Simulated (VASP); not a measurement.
# I (P6_3/mmc) in VASP: notebook

I is run at these levels: LDA; tasks: single point, relaxation of shape and atoms at fixed volume.

All numbers are computed with VASP 6.6.1; they aren't measurements. Logs are shortened: lines on timing, memory, paths and dates and some standing lists are left out, and cuts for length are marked.

### 1 The cell of the first run

The structure is hexagonal, space group P6_3/mmc (No. 194). Conventional cell: a = 3.806 Å, b = 3.806 Å, c = 4.893 Å, α = 90.00°, β = 90.00°, γ = 120.00°. I (site symmetry -6m2) has 12 I at 3.29 to 3.81 Å within 4.3 Å.

### 2 Single point, LDA (30.69 Å³/atom)

INCAR reads:

```
SYSTEM = I
PREC = Accurate ; ENCUT = 520
EDIFF = 1E-6 ; ISMEAR = -1
SIGMA = 0.08 ; LREAL = .FALSE.
LASPH = .TRUE. ; NELM = 80
ALGO = Normal ; ISIF = 2
LWAVE = .FALSE. ; LCHARG = .FALSE.
NBANDS = 14
```

KPOINTS reads:

```
Automatic mesh
0
G
  12 12 7
  0 0 0
```

POSCAR reads:

```
I
1.0
    3.8059600065      0.0000000000      0.0000000000
   -1.9029800032      3.2960580515      0.0000000000
    0.0000000000      0.0000000000      4.8934290635
I
2
Direct
    0.3333333333      0.6666666667      0.2500000000
    0.6666666667      0.3333333333      0.7500000000
```

Potentials or basis: VASP PAW LDA potentials, release 64 (I).

Launch:

```sh
cat potpaw_LDA.64/I/POTCAR > POTCAR
mpirun -np 1 vasp_std > vasp.out
```

OUTCAR:

```text
SYSTEM = I
   PREC = Accurate
   ENCUT = 520
   EDIFF = 1E-6
   ISMEAR = -1
   LREAL = .FALSE.
   LASPH = .TRUE.
   NELM = 80
   ISIF = 2

 ion  position               nearest neighbor table
   1  0.333  0.667  0.250-   2 3.29   2 3.29   2 3.29   2 3.29   2 3.29   2 3.29
   2  0.667  0.333  0.750-   1 3.29   1 3.29   1 3.29   1 3.29   1 3.29   1 3.29

  LATTYP: Found a hexagonal cell.
 ALAT       =     3.8059600065
 C/A-ratio  =     1.2857279254

  Lattice vectors:

 A1 = (   3.8059600065,   0.0000000000,   0.0000000000)
 A2 = (  -1.9029800032,   3.2960580515,   0.0000000000)
 A3 = (   0.0000000000,   0.0000000000,   4.8934290635)

Analysis of symmetry for initial positions (statically):
=====================================================================
 Subroutine PRICEL returns:
 Original cell was already a primitive cell.

 Routine SETGRP: Setting up the symmetry group for a
 hexagonal supercell.

 Subroutine GETGRP returns: Found 24 space group operations
 (whereof 12 operations were pure point group operations)
 out of a pool of 24 trial point group operations.

The static configuration has the point symmetry D_3d.
 The point group associated with its full space group is D_6h.

Analysis of symmetry for dynamics (positions and initial velocities):
=====================================================================
 Subroutine PRICEL returns:
 Original cell was already a primitive cell.

 Routine SETGRP: Setting up the symmetry group for a
 hexagonal supercell.

 Subroutine GETGRP returns: Found 24 space group operations
 (whereof 12 operations were pure point group operations)
 out of a pool of 24 trial point group operations.

The dynamic configuration has the point symmetry D_3d.
 The point group associated with its full space group is D_6h.

 Subroutine INISYM returns: Found 24 space group operations
 (whereof 12 operations are pure point group operations),
 and found     1 'primitive' translations

----------------------------------------------------------------------------------------

                                     Primitive cell

  volume of cell :      61.3864

  direct lattice vectors                    reciprocal lattice vectors
     3.805960006  0.000000000  0.000000000     0.262745798  0.151696357  0.000000000
    -1.902980003  3.296058052  0.000000000     0.000000000  0.303392715  0.000000000
     0.000000000  0.000000000  4.893429064     0.000000000  0.000000000  0.204355675
[... 92 lines left out ...]
   POTIM  = 0.5000    time-step for ionic-motion
   TEBEG  =    0.0;   TEEND  =   0.0 temperature during run
   PSTRESS=    0.0 pullay stress
   NELECT =      14.0000    total number of electrons
   NUPDOWN=      -1.0000    fix difference up-down
   EMIN   =  10.00;   EMAX   =-10.00  energy-range for DOS
   EFERMI =   0.00;   METHOD = LEGACY
   ISMEAR =    -1;   SIGMA  =   0.08  broadening in eV -4-tet -1-fermi 0-gaus
   EFERMI_NEDOS =   21; number of points for ismear=-14 and -15
   IALGO  =     38    algorithm
   IMIX   =      4    mixing-type and parameters
     AMIX     =   0.40;   BMIX     =  1.00
     AMIX_MAG =   1.60;   BMIX_MAG =  1.00
  volume/ion in A,a.u.               =      30.69       207.13
  Fermi-wavevector in a.u.,A,eV,Ry     =   1.000215  1.890132 13.611679  1.000430
  Thomas-Fermi vector in A             =   2.132557
   LORBIT       =      0    0 simple, 1 ext, 2 COOP (PROOUT), +10 PAW based schemes
   GGA     = CA    functional components
   LHFCALC =     F    Hartree Fock is set to
   AEXX    =    0.0000 exact exchange contribution
   IVDW    =     0    specifies the selected vdW correction
   LEPSILON=     F    determine dielectric tensor
   LRPA    =     F    only Hartree local field effects (RPA)
 non-spin polarized calculation
  energy-cutoff  :      520.00
  volume of cell :       61.39
 maximum number of plane-waves:      1668
   NGX = 15   NGY = 15   NGZ = 19

 number of electron      14.0000000 magnetization

 Free energy of the ion-electron system (eV)
  ---------------------------------------------------
  ext. energy  EPLUGINS =         0.00000000
  ---------------------------------------------------
  free energy    TOTEN  =        -3.48034857 eV

  energy without entropy =       -3.44085839  energy(sigma->0) =       -3.46060348

 E-fermi :   6.4722     XC(G=0):  -9.9057

 val. band max:        6.4553825239   @ k =   0.2500   0.1667   0.1429
 cond. band min:       6.4796146339   @ k =   0.3333   0.0833   0.1429
 fundamental gap:      0.0242321100
 Fermi energy:         6.4722248784

 k-point     1 :       0.0000    0.0000    0.0000
  band No.  band energies     occupation
      1      -8.3985      2.00000
      2      -5.1096      2.00000
      3       0.7587      2.00000
      4       4.8680      2.00000
      5       4.8680      2.00000
      6       6.7218      0.08464
      7       6.7218      0.08464
      8       8.3082      0.00000
      9      10.6091      0.00000
     10      12.9093      0.00000
     11      14.6267      0.00000
     12      14.6267      0.00000
     13      16.0829      0.00000
     14      16.0829      0.00000
[... 377 lines left out ...]
      1      -7.3533      2.00000
      2      -5.4761      2.00000
      3       1.3644      2.00000
      4       3.0332      2.00000
      5       3.7932      2.00000
      6       3.7941      2.00000
      7       6.4188      1.32198
      8       6.6697      0.15616
      9      10.8018      0.00000
     10      12.9560      0.00000
     11      14.7959      0.00000
     12      15.6372      0.00000
     13      15.8877      0.00000
     14      17.3355      0.00000

 [... further k-points ...]

------------------------ aborting loop because EDIFF is reached ----------------------------------------

  FORCE on cell =-STRESS in cart. coord.  units (eV):
  Direction    XX          YY          ZZ          XY          YZ          ZX
  --------------------------------------------------------------------------------------
  -------------------------------------------------------------------------------------
  Total        1.1216274      1.1216274      1.1362348      0.0000000     -0.0000000      0.0000000
  in kB       29.2743205     29.2743205     29.6555728      0.0000000     -0.0000000      0.0000000
  external PRESSURE =      29.4014046 kB  Pullay stress =       0.0000000 kB

 VOLUME and BASIS-vectors are now :
 -----------------------------------------------------------------------------
  energy-cutoff  :      520.00
  volume of cell :       61.39
      direct lattice vectors                 reciprocal lattice vectors
     3.805960006  0.000000000  0.000000000     0.262745798  0.151696357  0.000000000
    -1.902980003  3.296058052  0.000000000     0.000000000  0.303392715  0.000000000
     0.000000000  0.000000000  4.893429064     0.000000000  0.000000000  0.204355675

 POSITION                                       TOTAL-FORCE (eV/Angst)
 -----------------------------------------------------------------------------------
     -0.00000      2.19737      1.22336        -0.000000      0.000000      0.000000
      1.90298      1.09869      3.67007         0.000000     -0.000000      0.000000
 -----------------------------------------------------------------------------------
    total drift:                               -0.000000      0.000000     -0.000000

  FREE ENERGIE OF THE ION-ELECTRON SYSTEM (eV)
  ---------------------------------------------------
  free  energy   TOTEN  =        -3.4803485723 eV

  energy  without entropy=       -3.4408583904  energy(sigma->0) =       -3.46060348
```

OSZICAR:

```text
N       E                     dE             d eps       ncg     rms          rms(c)
DAV:   1     0.677968947797E+02    0.67797E+02   -0.55029E+03  2128   0.830E+02
DAV:   2     0.496834404703E+00   -0.67300E+02   -0.63128E+02  2922   0.134E+02
DAV:   3    -0.343519944486E+01   -0.39320E+01   -0.38923E+01  2868   0.369E+01
DAV:   4    -0.349397961244E+01   -0.58780E-01   -0.58770E-01  2602   0.547E+00
DAV:   5    -0.349514936119E+01   -0.11697E-02   -0.11697E-02  2896   0.721E-01    0.854E+00
DAV:   6    -0.348320219031E+01    0.11947E-01   -0.11750E-02  2596   0.493E-01    0.525E+00
DAV:   7    -0.348080259931E+01    0.23996E-02   -0.16887E-02  2644   0.598E-01    0.178E-01
DAV:   8    -0.348034437282E+01    0.45823E-03   -0.18046E-03  2482   0.220E-01    0.890E-02
DAV:   9    -0.348034879382E+01   -0.44210E-05   -0.44364E-05  2830   0.394E-02    0.254E-02
DAV:  10    -0.348034857233E+01    0.22149E-06   -0.18362E-06  1964   0.738E-03
   1 F= -.34803486E+01 E0= -.34606035E+01  d E =-.394902E-01
```

It took 16 s on 1 thread of AMD EPYC 9R45 (Zen 5), shared host; peak memory 0.15 GiB.

What came out:

- Free energy: -3.4803 eV
- Pressure: 2.9 GPa
- Band gap on the k mesh: zero (bands 7 and 8 overlap by 2.35 eV)

Levels at points of the mesh, in eV from the Fermi level:
```tsv
k point	band 3	band 4	band 5	band 6	band 7	band 8	band 9	band 10	band 11	band 12
(0.00, 0.00, 0.00)	-5.71	-1.60	-1.60	0.25	0.25	1.84	4.14	6.44	8.15	8.15
(0.50, 0.00, 0.00)	-4.79	-3.68	-3.06	-2.84	-1.73	0.40	3.60	6.82	7.68	7.80
```

Caveat: spin-orbit coupling is left out, which moves the levels of the heavy elements.

### 3 Single point, LDA

This run uses another cell than the first one, of 33.36 Å³/atom.

INCAR reads:

```
PREC     = Accurate       # precision mode
ENCUT    = 520            # plane-wave cutoff, eV
EDIFF    = 1E-7           # SCF threshold, eV
ISMEAR   = -1             # smearing method
SIGMA    = 0.08           # smearing width, eV
LREAL    = F              # projectors in reciprocal space
LASPH    = T              # aspherical terms in the spheres
NELM     = 80             # most SCF steps
ALGO     = Normal         # electronic algorithm
ISIF     = 2              # what is computed and relaxed
LWAVE    = F              # write WAVECAR
LCHARG   = F              # write CHGCAR
GGA      = CA             # functional
NBANDS   = 14             # bands
```

KPOINTS reads:

```
Automatic mesh
0
Gamma
  12 12 7
```

POSCAR reads:

```
I
1.0
    3.9678696196      0.0000000000      0.0000000000
   -1.9839348098      3.4362758895      0.0000000000
    0.0000000000      0.0000000000      4.8937200782
I
2
Direct
    0.3333333333      0.6666666667      0.2500000000
    0.6666666667      0.3333333333      0.7500000000
```

Potentials or basis: VASP PAW LDA potentials, release 64 (I).

Launch:

```sh
cat potpaw_LDA.64/I/POTCAR > POTCAR
mpirun -np 1 vasp_std > vasp.out
```

Wall time 21 s (1 thread of AMD EPYC 9R45 (Zen 5), shared host); peak memory 0.15 GiB.

The run converged. Its results:

| Quantity | Value |
| --- | --- |
| Free energy | -3.5254 eV |
| Pressure | 0.0 GPa |
| Band gap on the k mesh | zero (bands 7 and 8 overlap by 2.04 eV) |

Levels at points of the mesh, in eV from the Fermi level:
| k point | band 4 | band 5 | band 6 | band 7 | band 8 | band 9 | band 10 | band 11 |
| --- | --- | --- | --- | --- | --- | --- | --- | --- |
| (0.00, 0.00, 0.00) | -1.72 | -1.72 | 0.09 | 0.09 | 1.53 | 4.17 | 6.06 | 8.09 |
| (0.50, 0.00, 0.00) | -3.28 | -2.95 | -2.35 | -1.51 | 0.37 | 3.88 | 7.04 | 7.72 |

Caveat: spin-orbit coupling is left out, which moves the levels of the heavy elements.

### 4 Single point, LDA (33.36 Å³/atom)

This run uses another cell than the first one, of 33.36 Å³/atom.

INCAR reads:

```
SYSTEM = I
PREC = Accurate ; ENCUT = 520
EDIFF = 1E-7 ; ISMEAR = -1
SIGMA = 0.08 ; LREAL = .FALSE.
LASPH = .TRUE. ; NELM = 80
ALGO = Normal ; ISIF = 2
LWAVE = .FALSE. ; LCHARG = .FALSE.
GGA = CA ; NBANDS = 14
```

KPOINTS reads:

```
regular mesh
0
G
  12 12 7
  0 0 0
```

POSCAR is that of step 3.

Potentials or basis: VASP PAW LDA potentials, release 64 (I).

Launch:

```sh
cat potpaw_LDA.64/I/POTCAR > POTCAR
mpirun -np 1 vasp_std > vasp.out
```

OUTCAR:

```text
SYSTEM = I
   PREC = Accurate
   ENCUT = 520
   EDIFF = 1E-7
   ISMEAR = -1
   LREAL = .FALSE.
   LASPH = .TRUE.
   NELM = 80
   ISIF = 2
   GGA = CA

 ion  position               nearest neighbor table
   1  0.333  0.667  0.250-   2 3.35   2 3.35   2 3.35   2 3.35   2 3.35   2 3.35
   2  0.667  0.333  0.750-   1 3.35   1 3.35   1 3.35   1 3.35   1 3.35   1 3.35

  LATTYP: Found a hexagonal cell.
 ALAT       =     3.9678696196
 C/A-ratio  =     1.2333369156

  Lattice vectors:

 A1 = (   3.9678696196,   0.0000000000,   0.0000000000)
 A2 = (  -1.9839348098,   3.4362758895,   0.0000000000)
 A3 = (   0.0000000000,   0.0000000000,   4.8937200782)

Analysis of symmetry for initial positions (statically):
=====================================================================
 Subroutine PRICEL returns:
 Original cell was already a primitive cell.

 Routine SETGRP: Setting up the symmetry group for a
 hexagonal supercell.

 Subroutine GETGRP returns: Found 24 space group operations
 (whereof 12 operations were pure point group operations)
 out of a pool of 24 trial point group operations.

The static configuration has the point symmetry D_3d.
[... 179 lines left out ...]
      8       6.8717      0.00000
      9       9.5045      0.00000
     10      11.3968      0.00000
     11      13.4318      0.00000
     12      13.4318      0.00000
     13      14.7717      0.00000
     14      14.7717      0.00000
[... 377 lines left out ...]
      1      -8.0984      2.00000
      2      -6.4696      2.00000
      3       0.7412      2.00000
      4       2.2915      2.00000
      5       2.7284      2.00000
      6       3.0046      2.00000
      7       5.3373      1.00340
      8       5.4769      0.29906
      9       9.9050      0.00000
     10      11.9743      0.00000
     11      13.6063      0.00000
     12      14.0204      0.00000
     13      14.7338      0.00000
     14      15.8948      0.00000

 [... further k-points ...]

------------------------ aborting loop because EDIFF is reached ----------------------------------------

  FORCE on cell =-STRESS in cart. coord.  units (eV):
  Direction    XX          YY          ZZ          XY          YZ          ZX
  --------------------------------------------------------------------------------------
  -------------------------------------------------------------------------------------
  Total        0.0085184      0.0085184     -0.0018217      0.0000000      0.0000000      0.0000000
  in kB        0.2045434      0.2045434     -0.0437426      0.0000000      0.0000000      0.0000000
  external PRESSURE =       0.1217814 kB  Pullay stress =       0.0000000 kB

 VOLUME and BASIS-vectors are now :
 -----------------------------------------------------------------------------
  energy-cutoff  :      520.00
  volume of cell :       66.72
      direct lattice vectors                 reciprocal lattice vectors
     3.967869620  0.000000000  0.000000000     0.252024410  0.145506361  0.000000000
    -1.983934810  3.436275890  0.000000000     0.000000000  0.291012722  0.000000000
     0.000000000  0.000000000  4.893720078     0.000000000  0.000000000  0.204343523

 POSITION                                       TOTAL-FORCE (eV/Angst)
 -----------------------------------------------------------------------------------
     -0.00000      2.29085      1.22343        -0.000000      0.000000      0.000000
      1.98393      1.14543      3.67029         0.000000      0.000000      0.000000
 -----------------------------------------------------------------------------------
    total drift:                               -0.000000      0.000000      0.000000

  FREE ENERGIE OF THE ION-ELECTRON SYSTEM (eV)
  ---------------------------------------------------
  free  energy   TOTEN  =        -3.5253723288 eV

  energy  without entropy=       -3.4812758078  energy(sigma->0) =       -3.50332407
```

Run time: 22 s. Hardware: 1 thread of AMD EPYC 9R45 (Zen 5), shared host; peak memory 0.16 GiB.

Results:

| Item | Value |
| --- | --- |
| Free energy | -3.5254 eV |
| Pressure | 0.0 GPa |
| Band gap on the k mesh | zero (bands 7 and 8 overlap by 2.04 eV) |

Caveat: spin-orbit coupling is left out, which moves the levels of the heavy elements.

### 5 Relaxation of shape and atoms at fixed volume, LDA

This run uses another cell than the first one, of 15.01 Å³/atom.

INCAR reads:

```
PREC = Accurate
ENCUT = 600
EDIFF = 1E-7
ISMEAR = -1
SIGMA = 0.08
LREAL = False
LASPH = True
NELM = 100
ALGO = Normal
ISIF = 4
LWAVE = False
LCHARG = False
IBRION = 2
NSW = 50
EDIFFG = -0.005
```

KPOINTS reads:

```
regular mesh
0
Gamma
  12 12 7
```

POSCAR reads:

```
I
1.0
    3.0406159160      0.0000000000      0.0000000000
   -1.5203079580      2.6332506264      0.0000000000
    0.0000000000      0.0000000000      3.7501038554
I
2
Direct
    0.3333333333      0.6666666667      0.2500000000
    0.6666666667      0.3333333333      0.7500000000
```

Launch:

```sh
cat potpaw_LDA.64/I/POTCAR > POTCAR
mpirun -np 1 vasp_std > vasp.out
```

Wall time 59 s (1 thread of AMD EPYC 9R45 (Zen 5), shared host); peak memory 0.12 GiB.

Results (log left out):

| Property | Result |
| --- | --- |
| Free energy | 4.9032 eV |
| Energy gained by relaxing | 1082.4 meV/atom |
| Ionic steps | 9 |
| Pressure after relaxing | 161.9 GPa |
| Band gap on the k mesh | zero (bands 7 and 8 overlap by 10.43 eV) |

Step by step:
| step | energy change (eV) | largest force (eV/Å) | pressure (GPa) | volume (Å³) |
| --- | --- | --- | --- | --- |
| 1 | 0.0000 | 0.0000 | 189.52 | 30.03 |
| 2 | -1.9489 | 0.0000 | 165.19 | 30.03 |
| 3 | -2.1598 | 0.0000 | 161.91 | 30.03 |
| 4 | -2.1618 | 0.0000 | 161.90 | 30.03 |
| 5 | -2.1648 | 0.0000 | 161.89 | 30.03 |
| 6 | -2.1160 | 0.0000 | 162.45 | 30.03 |
| 7 | -2.1638 | 0.0000 | 161.88 | 30.03 |
| 8 | -2.1640 | 0.0000 | 161.90 | 30.03 |
| 9 | -2.1648 | 0.0000 | 161.89 | 30.03 |

Final structure:
```cif
data_structure
_symmetry_space_group_name_H-M 'P 1'
_symmetry_Int_Tables_number 1
_cell_length_a 2.7241
_cell_length_b 2.7241
_cell_length_c 4.6721
_cell_angle_alpha 90.000
_cell_angle_beta 90.000
_cell_angle_gamma 120.000
_cell_volume 30.03
loop_
_atom_site_label
_atom_site_type_symbol
_atom_site_fract_x
_atom_site_fract_y
_atom_site_fract_z
_atom_site_occupancy
I1 I 0.33333 0.66667 0.25000 1
I2 I 0.66667 0.33333 0.75000 1
```

Levels at points of the mesh, in eV from the Fermi level:
```csv
k point,band 4,band 5,band 6,band 7,band 8,band 9,band 10,band 11
"(0.00, 0.00, 0.00)",2.59,2.59,3.49,5.07,5.07,7.35,7.90,9.51
"(0.50, 0.00, 0.00)",-9.42,-7.75,-4.73,-3.16,1.65,2.26,6.35,8.48
```

Caveat: a cell axis changed by over 15 % at a fixed basis, so the end point is rough; spin-orbit coupling is left out, which moves the levels of the heavy elements.

### 6 Summary

| task | cell | cutoff (eV) | gap on the mesh (eV) | pressure (GPa) |
| --- | --- | --- | --- | --- |
| single point | a = 3.806, b = 3.806, c = 4.893 Å, angles 90.0, 90.0, 120.0°, 2 atoms | 520 | none | 2.9 |
| single point | a = 3.968, b = 3.968, c = 4.894 Å, angles 90.0, 90.0, 120.0°, 2 atoms | 520 | none | 0.0 |
| relaxation of shape and atoms at fixed volume | relaxed from a = 3.041, b = 3.041, c = 3.750 Å, angles 90.0, 90.0, 120.0°, 2 atoms | 600 | none | 161.9 |

Alike in all rows: level LDA; potentials or basis VASP PAW LDA potentials, release 64 (I); no spin polarisation; k mesh 12 × 12 × 7; smearing fermi-dirac 0.08 eV.

Caveats: spin-orbit coupling is left out, which moves the levels of the heavy elements; a cell axis changed by over 15 % at a fixed basis, so the end point is rough (at least some runs).

Absolute energies hang on the potentials; compare differences alone.

The gap in the log of VASP goes by the Fermi energy; the results here count the filled bands.